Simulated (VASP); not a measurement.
# P (Imma) in VASP: notebook

P is run at these levels: r2SCAN; tasks: single point.

Everything below comes from runs of VASP 6.6.1. Logs are shortened: lines on timing, memory, paths and dates and some standing lists are left out, and cuts for length are marked.

## Step 1: The cell of the first run

The structure is orthorhombic, space group Imma (No. 74). The conventional cell has a = 3.248 Å, b = 4.829 Å, c = 3.718 Å, α = 90.00°, β = 90.00°, γ = 90.00°. P (site symmetry mm2) has 6 P at 2.19 to 2.78 Å within 2.9 Å.

## Step 2: Single point, r2SCAN (strain -0.040 along x and y, +0.000 along z)

Input file POSCAR:

```
P
1.0
   -1.6238496414      2.4145584358      1.8589441358
    1.6238496414     -2.4145584358      1.8589441358
    1.6238496414      2.4145584358     -1.8589441358
P
2
Direct
    0.8033091100      0.0533091100      0.7500000000
    0.1966908900      0.9466908900      0.2500000000
```

Input file INCAR.step1:

```
  ALGO = Normal
  EDIFF = 1E-4
  ENCUT = 520
  GGA = PE
  ISMEAR = 0
  LASPH = T
  LCHARG = F
  LREAL = F
  LWAVE = T
  NBANDS = 12
  NELM = 100
  PREC = Accurate
  SIGMA = 0.15
```

Input file INCAR.step2:

```
  ALGO = Normal
  EDIFF = 1E-6
  ENCUT = 520
  ISIF = 2
  ISMEAR = 0
  ISTART = 1
  LASPH = T
  LCHARG = F
  LMIXTAU = T
  LREAL = F
  LWAVE = F
  METAGGA = R2SCAN
  NBANDS = 12
  NELM = 100
  PREC = Accurate
  SIGMA = 0.15
```

Input file KPOINTS:

```
k-points
0
Gamma
  18 18 18
```

Potentials or basis: VASP PAW PBE potentials, release 64 (P).

Started as:

```sh
> cat potpaw_PBE.64/P/POTCAR > POTCAR
> cp INCAR.step1 INCAR
> mpirun -np 1 vasp_std > vasp.out
> cp INCAR.step2 INCAR
> mpirun -np 1 vasp_std > vasp.out
```

OUTCAR:

```text
EDIFF = 1E-6
   ENCUT = 520
   ISIF = 2
   ISMEAR = 0
   ISTART = 1
   LASPH = T
   LREAL = F
   METAGGA = R2SCAN
   NELM = 100
   PREC = Accurate

 ion  position               nearest neighbor table
   1  0.803  0.053  0.750-   2 2.19   2 2.19   2 2.45   2 2.45   2 2.78   2 2.78
   2  0.197  0.947  0.250-   1 2.19   1 2.19   1 2.45   1 2.45   1 2.78   1 2.78

  LATTYP: Found a body centered orthorhombic cell.
 ALAT       =     3.2476992828
 B/A-ratio  =     1.1447760238
 C/A-ratio  =     1.4869347347

  Lattice vectors:

 A1 = (   1.6238496414,  -2.4145584358,  -1.8589441358)
 A2 = (  -1.6238496414,  -2.4145584358,   1.8589441358)
 A3 = (  -1.6238496414,   2.4145584358,  -1.8589441358)

Analysis of symmetry for initial positions (statically):
=====================================================================
 Subroutine PRICEL returns:
 Original cell was already a primitive cell.

 Routine SETGRP: Setting up the symmetry group for a
 body centered orthorhombic supercell.

 Subroutine GETGRP returns: Found  8 space group operations
 (whereof  4 operations were pure point group operations)
 out of a pool of  8 trial point group operations.

The static configuration has the point symmetry C_2h.
 The point group associated with its full space group is D_2h.

Analysis of symmetry for dynamics (positions and initial velocities):
=====================================================================
 Subroutine PRICEL returns:
 Original cell was already a primitive cell.

 Routine SETGRP: Setting up the symmetry group for a
 body centered orthorhombic supercell.

 Subroutine GETGRP returns: Found  8 space group operations
 (whereof  4 operations were pure point group operations)
 out of a pool of  8 trial point group operations.

The dynamic configuration has the point symmetry C_2h.
 The point group associated with its full space group is D_2h.

 Subroutine INISYM returns: Found  8 space group operations
 (whereof  4 operations are pure point group operations),
 and found     1 'primitive' translations

----------------------------------------------------------------------------------------

                                     Primitive cell

  volume of cell :      29.1548

  direct lattice vectors                    reciprocal lattice vectors
    -1.623849641  2.414558436  1.858944136     0.000000000  0.207077200  0.268969890
     1.623849641 -2.414558436  1.858944136     0.307910281  0.000000000  0.268969890
     1.623849641  2.414558436 -1.858944136     0.307910281  0.207077200  0.000000000

[... 94 lines left out ...]
   NELECT =      10.0000    total number of electrons
   NUPDOWN=      -1.0000    fix difference up-down
   EMIN   =  10.00;   EMAX   =-10.00  energy-range for DOS
   EFERMI =   0.00;   METHOD = LEGACY
   ISMEAR =     0;   SIGMA  =   0.15  broadening in eV -4-tet -1-fermi 0-gaus
   EFERMI_NEDOS =   21; number of points for ismear=-14 and -15
   IALGO  =     38    algorithm
   IMIX   =      4    mixing-type and parameters
     AMIX     =   0.40;   BMIX     =  1.00
     AMIX_MAG =   1.60;   BMIX_MAG =  1.00
  volume/ion in A,a.u.               =      14.58        98.37
  Fermi-wavevector in a.u.,A,eV,Ry     =   1.145965  2.165561 17.867673  1.313237
  Thomas-Fermi vector in A             =   2.282652
   LORBIT       =      0    0 simple, 1 ext, 2 COOP (PROOUT), +10 PAW based schemes
   METAGGA = R2SCAN    functional components
   LHFCALC =     F    Hartree Fock is set to
   AEXX    =    0.0000 exact exchange contribution
   IVDW    =     0    specifies the selected vdW correction
   LEPSILON=     F    determine dielectric tensor
   LRPA    =     F    only Hartree local field effects (RPA)
 non-spin polarized calculation
 Gauss-broadening in eV      SIGMA  =   0.15
  energy-cutoff  :      520.00
  volume of cell :       29.15
 maximum number of plane-waves:       798
 NGX is ok and might be reduce to    28

 number of electron       9.9999999 magnetization

 Free energy of the ion-electron system (eV)
  ---------------------------------------------------
  ext. energy  EPLUGINS =         0.00000000
  ---------------------------------------------------
  free energy    TOTEN  =       -17.63915210 eV

  energy without entropy =      -17.63604467  energy(sigma->0) =      -17.63759839

 E-fermi :  10.2524     XC(G=0): -11.7878

 val. band max:       10.2466720771   @ k =   0.5000   0.3889   0.0556
 cond. band min:      10.2626939820   @ k =  -0.4444   0.3889  -0.0000
 fundamental gap:      0.0160219049
 Fermi energy:        10.2523507825

 k-point     1 :       0.0000    0.0000    0.0000
  band No.  band energies     occupation
      1      -7.9748      2.00000
      2       6.4094      2.00000
      3       7.2546      2.00000
      4       7.3787      2.00000
      5       7.6332      2.00000
      6      11.5588      0.00000
      7      13.1946      0.00000
      8      14.5830      0.00000
      9      15.7257      0.00000
     10      17.4139      0.00000
     11      17.5426      0.00000
     12      17.8706      0.00000
[... 331 lines left out ...]
 k-point    24 :      -0.2778    0.0556   -0.0000
  band No.  band energies     occupation
      1      -7.0236      2.00000
      2       1.6196      2.00000
      3       6.4317      2.00000
      4       7.5088      2.00000
      5       9.4893      2.00000
      6      12.0239      0.00000
      7      12.2739      0.00000
      8      13.1632      0.00000
      9      16.3318      0.00000
     10      17.0660      0.00000
     11      18.4421      0.00000
     12      21.4660      0.00000

 [... further k-points ...]

------------------------ aborting loop because EDIFF is reached ----------------------------------------

  FORCE on cell =-STRESS in cart. coord.  units (eV):
  Direction    XX          YY          ZZ          XY          YZ          ZX
  --------------------------------------------------------------------------------------
  -------------------------------------------------------------------------------------
  Total        2.6452851      2.5158090      1.0805225      0.0000000      0.0000000      0.0000000
  in kB      145.3694688    138.2542158     59.3792246      0.0000000      0.0000000      0.0000000
  external PRESSURE =     114.3343031 kB  Pullay stress =       0.0000000 kB

 VOLUME and BASIS-vectors are now :
 -----------------------------------------------------------------------------
  energy-cutoff  :      520.00
  volume of cell :       29.15
      direct lattice vectors                 reciprocal lattice vectors
    -1.623849641  2.414558436  1.858944136     0.000000000  0.207077200  0.268969890
     1.623849641 -2.414558436  1.858944136     0.307910281  0.000000000  0.268969890
     1.623849641  2.414558436 -1.858944136     0.307910281  0.207077200  0.000000000

 POSITION                                       TOTAL-FORCE (eV/Angst)
 -----------------------------------------------------------------------------------
      0.00000      3.62184      0.19820         0.000000     -0.000000     -0.553605
      1.62385     -1.20728      1.66075        -0.000000      0.000000      0.553605
 -----------------------------------------------------------------------------------
    total drift:                                0.000000     -0.000000     -0.000000

  FREE ENERGIE OF THE ION-ELECTRON SYSTEM (eV)
  ---------------------------------------------------
  free  energy   TOTEN  =       -17.6391521009 eV

  energy  without entropy=      -17.6360446696  energy(sigma->0) =      -17.63759839
```

OUTCAR.step1:

```text
EDIFF = 1E-4
   ENCUT = 520
   GGA = PE
   ISMEAR = 0
   LASPH = T
[... 587 lines left out ...]
 -----------------------------------------------------------------------------------
      0.00000      3.62184      0.19820        -0.000000      0.000000     -0.820181
      1.62385     -1.20728      1.66075         0.000000     -0.000000      0.820181
 -----------------------------------------------------------------------------------
    total drift:                                0.000000     -0.000000     -0.000000

  FREE ENERGIE OF THE ION-ELECTRON SYSTEM (eV)
  ---------------------------------------------------
  free  energy   TOTEN  =       -10.4961683393 eV

  energy  without entropy=      -10.4924341362  energy(sigma->0) =      -10.49430124
```

OSZICAR.step1:

```text
N       E                     dE             d eps       ncg     rms          rms(c)
DAV:   1     0.183795347027E+02    0.18380E+02   -0.44862E+03 20768   0.722E+02
DAV:   2    -0.954601157875E+01   -0.27926E+02   -0.26644E+02 27176   0.113E+02
DAV:   3    -0.105392075022E+02   -0.99320E+00   -0.98529E+00 27016   0.196E+01
DAV:   4    -0.105449854660E+02   -0.57780E-02   -0.57742E-02 24696   0.179E+00
DAV:   5    -0.105450264049E+02   -0.40939E-04   -0.40938E-04 27176   0.143E-01    0.804E+00
DAV:   6    -0.105097811865E+02    0.35245E-01   -0.21451E-02 24476   0.804E-01    0.477E+00
DAV:   7    -0.104962790817E+02    0.13502E-01   -0.33245E-02 25076   0.107E+00    0.186E-01
DAV:   8    -0.104961399383E+02    0.13914E-03   -0.42820E-03 23588   0.431E-01    0.103E-01
DAV:   9    -0.104961683393E+02   -0.28401E-04   -0.18036E-04 23592   0.923E-02
   1 F= -.10496168E+02 E0= -.10494301E+02  d E =-.373420E-02
```

Run time: 14 min. Hardware: 1 thread of Intel Xeon 6975P-C (Granite Rapids), shared host; peak memory 0.34 GiB.

Results:

```
Free energy            : -17.6392 eV
Pressure               : 11.4 GPa
Largest force          : 0.554 eV/Å
Band gap on the k mesh : zero (bands 5 and 6 overlap by 1.04 eV)
```

Forces on the atoms (eV/Å):
```
P    0.000  0.000 -0.554
P    0.000  0.000  0.554
```

Stress tensor (GPa, compression positive):
```
14.54  0.00  0.00
 0.00 13.83  0.00
 0.00  0.00  5.94
```

Levels at points of the mesh, in eV from the Fermi level:
| k point | band 3 | band 4 | band 5 | band 6 | band 7 | band 8 |
| --- | --- | --- | --- | --- | --- | --- |
| (0.00, 0.00, 0.00) | -3.00 | -2.87 | -2.62 | 1.31 | 2.94 | 4.33 |
| (0.50, 0.00, 0.00) | -3.53 | -2.07 | -1.94 | 0.88 | 1.10 | 2.44 |
| (0.00, 0.50, 0.00) | -6.85 | -6.14 | -6.13 | 0.07 | 7.13 | 8.71 |
| (0.50, 0.50, 0.00) | -4.25 | -4.25 | -0.29 | -0.29 | 0.33 | 0.33 |
| (0.50, 0.50, 0.50) | -8.78 | -6.42 | -5.59 | 0.02 | 7.48 | 9.76 |

Caveat: the cell differs from its parent crystal (strain -0.040 along x and y, +0.000 along z); the stress differs along the axes, from 6 to 15 GPa; the PAW data sets were made with another functional, which shifts forces and pressure a little.

[end of part 1 of 2]

The gap in the log of VASP goes by the Fermi energy; the results here count the filled bands.